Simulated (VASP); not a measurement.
Input of a VASP 6.6.1 run:

Contents of INCAR:

```
  PREC = Accurate
  ENCUT = 520
  EDIFF = 1E-6
  ISMEAR = -1
  SIGMA = 0.01
  LREAL = F
  LASPH = T
  NELM = 120
  ALGO = Normal
  ISIF = 2
  LWAVE = F
  LCHARG = F
  GGA = PE
  NELECT = 196.0
  NBANDS = 113
  GGA_COMPAT = F
```

The input KPOINTS:

```
Automatic mesh
0
Gamma
  1 1 1
  0.25 0.25 0.25
```

The input POSCAR:

```
ZnSn6O16
1.0
    4.8274600300      4.8274600300      0.0000000000
   -4.8274600300      4.8274600300      0.0000000000
    0.0000000000      0.0000000000      6.4759066800
Sn Zn O
6 1 16
Direct
    0.0347193967      0.4999613637      0.2473364857
    0.4866633769     -0.0034726336      0.2504714907
   -0.0043475243      0.0080078343      0.0009010321
   -0.0085129654      0.5000598627      0.7535885307
    0.5054457178     -0.0014276659      0.7469829692
   -0.0030924130     -0.0075939521      0.4999547029
    0.5379997937      0.5083817338      0.4328947495
    0.0064624046      0.8095134865      0.2434968689
    0.4677628579      0.2842997128      0.2655138631
    0.0063727094      0.1900767680      0.2560771923
    0.4623157905      0.7095648599      0.2359309785
    0.2962774401      0.0118489847     -0.0115946699
    0.8234388219      0.4946414854      0.0168424292
    0.1968439913      0.4867724405     -0.0156541786
    0.6954940029      0.0098379893      0.0084664592
   -0.0119029468      0.8099460121      0.7572235429
    0.5157798272      0.2862883362      0.7011018263
   -0.0154858869      0.1897963928      0.7442417314
    0.5270447573      0.7090939083      0.7327491322
    0.2918436385     -0.0141315515      0.5087230503
    0.8224542462      0.5049924774      0.4862023429
    0.1952038948      0.5113005565      0.5121939157
    0.7012360494     -0.0139446002      0.4855318576
```

Potentials or basis: VASP PAW PBE potentials, release 64 (Sn_d, Zn, O).

Launch:

```console
$ cat potpaw_PBE.64/Sn_d/POTCAR potpaw_PBE.64/Zn/POTCAR potpaw_PBE.64/O/POTCAR > POTCAR
$ mpirun -np 1 vasp_std > vasp.out
```

Question: What does it give for the largest force?

Answer: 1.499 eV/Å.

Forces on the atoms (eV/Å):
```
Sn  -0.131 -0.078  0.065
Sn   0.033  0.004  0.026
Sn   0.025 -0.066 -0.040
Sn   0.004  0.048 -0.200
Sn   0.017 -0.010 -0.116
Sn   0.059 -0.011 -0.022
Zn  -0.484 -0.504  1.326
O    0.004  0.008 -0.062
O   -0.026  0.072 -0.160
O   -0.026  0.055 -0.051
O    0.184  0.106  0.101
O    0.125  0.029  0.026
O    0.030  0.017 -0.252
O    0.108  0.113  0.078
O   -0.011  0.001 -0.094
O    0.051  0.002 -0.040
O   -0.072  0.158 -0.089
O    0.000  0.084  0.009
O    0.050 -0.129 -0.342
O   -0.048  0.022 -0.011
O   -0.021 -0.013 -0.003
O    0.112  0.006 -0.128
O    0.014  0.087 -0.021
```

Caveat: the cell carries a net charge on a neutralising background, which shifts energy and pressure.

Run time: the PBE single point behind this (23 atoms in its input) took 4.4 min on one MPI rank of Intel Xeon Platinum 8559C (Emerald Rapids). The host was shared, so the time is rough.
